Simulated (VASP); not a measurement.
Write the native input for VASP 6.6.1 that does the following.

```yaml
Task: single point
Functional: PBEsol
Potentials_or_basis: VASP PAW PBE potentials, release 64 (Pt)
Cutoff: 500 eV
k_mesh: 14 × 14 × 7
Occupations: fermi-dirac, width 0.15 eV
Spin: no spin polarisation
Dipole_correction: no
Further_INCAR_settings: ALGO = Normal; EDIFF = 1e-06; NBANDS = 17
```

The structure of Pt lies in POSCAR:

```
Pt
1.0
    2.7606660000      0.0184044400      0.0184044400
   -1.3643942867      2.3816047800      0.0067364933
    0.0319475600      0.0319475600      4.7921340000
Pt
2
Direct
    0.6666666667      0.3333333333      0.7500000000
    0.3333333333      0.6666666667      0.2500000000
```

These files were run (other wordings do the same):

INCAR

```
SYSTEM = Pt
PREC = Accurate
ENCUT = 500
EDIFF = 1E-6
ISMEAR = -1
SIGMA = 0.15
LREAL = .FALSE.
LASPH = .TRUE.
NELM = 120
ALGO = Normal
ISIF = 2
LWAVE = .FALSE.
LCHARG = .FALSE.
GGA = PS
NBANDS = 17
GGA_COMPAT = .FALSE.
```

KPOINTS

```
regular mesh
0
G
  14 14 7
  0 0 0
```

Potentials or basis: VASP PAW PBE potentials, release 64 (Pt).

Run with:

```bash
$ cat potpaw_PBE.64/Pt/POTCAR > POTCAR
$ mpirun -np 1 vasp_std > vasp.out
```

Results of the run:

| Quantity | Value |
| --- | --- |
| Pressure | -10.4 GPa |
| Largest force | 0.004 eV/Å |
| Band gap on the k mesh | zero (bands 10 and 11 overlap by 1.30 eV) |

Caveat: the cell stands under tension; the PAW data sets were made with another functional, which shifts forces and pressure a little; spin-orbit coupling is left out, which moves the levels of the heavy elements.

Wall time 4.2 min on 1 thread of Oxide Virtual Turin-like Processor (shared host), peak memory 0.35 GiB.
